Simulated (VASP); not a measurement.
**CuB16P16 (a cell with a defect): single point with LDA**

CuB16P16 (a cell with a defect):

```
CELL_PARAMETERS angstrom
-4.54810 4.54810 -4.54810
4.54810 4.54810 4.54810
4.54810 -4.54810 -4.54810
ATOMIC_POSITIONS crystal
B 0.99991 0.99929 0.99658
B 0.98505 0.23385 0.73211
B 0.99970 0.49919 0.49647
B 0.01454 0.74859 0.24685
B 0.24912 0.99801 0.74589
B 0.25039 0.24850 0.49647
B 0.24398 0.49278 0.24561
B 0.23772 0.74854 0.98788
B 0.49981 0.00443 0.50145
B 0.49980 0.26333 0.24685
B 0.49976 0.48653 0.98789
B 0.49980 0.74860 0.74742
B 0.76188 0.01066 0.24998
B 0.75049 0.24870 0.99658
B 0.74922 0.49792 0.74589
B 0.75563 0.74860 0.50144
P 0.99990 0.99609 0.74703
P 0.00245 0.25124 0.49680
P 0.99970 0.49599 0.24693
P 0.99717 0.74860 0.99416
P 0.25231 0.00121 0.49954
P 0.24720 0.24851 0.24693
P 0.22030 0.46911 0.98071
P 0.24792 0.74860 0.74357
P 0.49983 0.02810 0.26025
P 0.49980 0.24597 0.99416
P 0.49980 0.49671 0.74356
P 0.49980 0.74860 0.49608
P 0.75169 0.00048 0.99546
P 0.74730 0.24870 0.74704
P 0.75240 0.50111 0.49953
P 0.77931 0.74864 0.26025
Cu 0.49981 0.74860 0.16060
```

```json
{"Program": "VASP 6.6.1", "Task": "single point", "Functional": "LDA", "Potentials or basis": "VASP PAW LDA potentials, release 64 (B, P, Cu)", "Cutoff": "520 eV", "k mesh": "1 × 1 × 1, shifted", "Occupations": "fermi-dirac, width 0.01 eV", "Spin": "no spin polarisation", "Dipole correction": "no", "Charge": "1", "Further INCAR settings": "LREAL = Auto; ALGO = Normal; EDIFF = 1e-06; NBANDS = 92; NELECT = 138.0"}
```

The largest force is 0.229 eV/Å.

Forces on the atoms (eV/Å):
```
B    0.001  0.000  0.002
B    0.030  0.024 -0.029
B    0.001  0.002  0.000
B    0.030 -0.029  0.023
B   -0.001  0.000  0.000
B    0.001  0.002 -0.001
B   -0.012 -0.002  0.012
B   -0.023  0.025 -0.103
B    0.001  0.012  0.011
B   -0.022 -0.028 -0.030
B    0.102  0.025  0.023
B    0.001  0.000  0.000
B   -0.024 -0.104  0.025
B   -0.001  0.000  0.000
B    0.002  0.000  0.002
B   -0.012  0.012 -0.002
P   -0.011 -0.009  0.008
P   -0.013 -0.006  0.013
P   -0.011  0.008 -0.008
P   -0.013  0.012 -0.005
P   -0.010  0.010 -0.008
P    0.008  0.008  0.010
P    0.101  0.178 -0.101
P    0.009 -0.009  0.005
P   -0.177 -0.102 -0.101
P    0.006  0.012  0.012
P   -0.006 -0.009 -0.010
P   -0.031  0.030  0.030
P    0.009  0.005 -0.009
P   -0.010 -0.009  0.010
P    0.008  0.010  0.009
P    0.099 -0.101  0.179
Cu  -0.031  0.032  0.033
```

Levels at points of the mesh, in eV from the Fermi level:
```csv
k point,band 66,band 67,band 68,band 69,band 70,band 71,band 72,band 73
"(0.25, 0.25, 0.25)",-0.61,-0.59,-0.28,-0.28,2.32,2.65,2.67,2.67
```

It used 110 s of CPU time on 1 thread of Intel Xeon 8481C, with other jobs on the host.

Caveat: the k points lie up to 0.98 Å⁻¹ apart, too coarse for converged energies, forces and pressures; the cell carries a net charge on a neutralising background, which shifts energy and pressure; the cell is charged against a uniform background, so pressure and absolute levels hang on convention.
